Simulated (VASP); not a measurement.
A run of VASP 6.6.1:

INCAR

```
SYSTEM = SnO
PREC     = Accurate       ! precision mode
ENCUT    = 520            ! plane-wave cutoff, eV
EDIFF    = 1E-6           ! SCF threshold, eV
ISMEAR   = 0              ! smearing method
SIGMA    = 0.05           ! smearing width, eV
LREAL    = .False.        ! projectors in reciprocal space
LASPH    = .True.         ! aspherical terms in the spheres
NELM     = 120            ! most SCF steps
ALGO     = Normal         ! electronic algorithm
ISIF     = 2              ! what is computed and relaxed
LWAVE    = .False.        ! write WAVECAR
LCHARG   = .True.         ! write CHGCAR
LDIPOL   = .True.       
IDIPOL   = 3            
DIPOL    = 0.5 0.5 0.406
GGA      = PE             ! functional
IVDW     = 12             ! dispersion correction
LELF     = .True.         ! ELF
LVHAR    = .True.       
LVACPOTAV= .True.       
NBANDS   = 50             ! bands
GGA_COMPAT= .False.      
NELMDL   = -8
```

The input KPOINTS:

```
regular mesh
0
Gamma
  7 8 1
  0 0 0
```

POSCAR

```
SnO
1.0
    3.9397224397      0.0000000000      0.0000000000
    0.0000000000      3.3762906050      0.0000000000
    0.0000000000      0.0000000000     22.8268132960
Sn O
4 4
Direct
    0.1289478484      0.2500000000      0.3138154483
    0.6289478484      0.7500000000      0.1971365841
    0.0039478484      0.0000000000      0.6144884577
    0.5039478484      0.5000000000      0.4978095935
    0.4310521516      0.7500000000      0.2846288212
   -0.0689478484      0.2500000000      0.2263232112
    0.3060521516      0.5000000000      0.5853018306
   -0.1939478484      0.0000000000      0.5269962206
```

Potentials or basis: VASP PAW PBE potentials, release 64 (Sn_d, O).

Launch:

```bash
$ cat potpaw_PBE.64/Sn_d/POTCAR potpaw_PBE.64/O/POTCAR > POTCAR
$ mpirun -np 1 vasp_std > vasp.out
```

Hardware: 1 thread of AMD EPYC 9R45 96-Core Processor (Zen 5) (shared host).

Task: How long does it take, and how much memory?

Result: Run time: 8.5 min on 1 thread of AMD EPYC 9R45 96-Core Processor (Zen 5), on a shared host, peak memory 0.54 GiB. Counts: scf iterations 26, k points 29.
